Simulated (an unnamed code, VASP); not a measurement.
# C in VASP and in the unnamed code

```
C
1.0
     1.22805   -2.12706    0.00000
     1.22805    2.12706    0.00000
     0.00000    0.00000    7.17327
C
4
Direct
  0.08338 0.91662 0.75314
  0.58338 0.41662 0.24686
  0.91662 0.08338 0.24686
  0.41662 0.58338 0.75314
```

Alike in both runs: task single point; functional PBE; k mesh 18 × 18 × 6; no spin polarisation.

|  | VASP | unnamed code |
| --- | --- | --- |
| version | VASP 6.6.1 | unnamed code |
| potentials or method | VASP PAW PBE potentials, release 64 (C) | scalar-relativistic, plane waves, PAW |
| plane-wave cutoff (eV) | 520 | 420 |
| occupations | methfessel-paxton of order 1, width 0.5 eV | cold, width 0.5 eV |
| valence electrons in the cell | 16 | 16 |

|  | VASP | unnamed code | unnamed code less VASP |
| --- | --- | --- | --- |
| pressure (GPa) | 4.2 | 3.7 | -0.42 |
| traceless stress, the component that is largest in VASP (GPa) | -2.54 | -1.99 | +0.546 |
| rms of the force components (eV/Å) | 0.014 | 0.016 | +0.0018 |

Atom by atom the forces differ by 0.002 eV/Å (rms over components).

Cost of the runs:

|  | VASP | unnamed code |
| --- | --- | --- |
| wall time | not given | 8.6 s |
| run on | 1 core | 1 thread |
| processor | Intel Xeon 6975P-C (Granite Rapids) | Arm Neoverse V1 |
| launch command | `mpirun -np 1 vasp_std > vasp.out` | `dft run input.yaml --threads 1 --pin off --max-ram 2560MiB --backend cpu --events-out ev --progress --plain --runs-dir out` |

Each time is that of a single run on a shared host, so it is rough. A time includes anything else that the run computed. The unnamed code was a development build. These times show the scale of the cost.
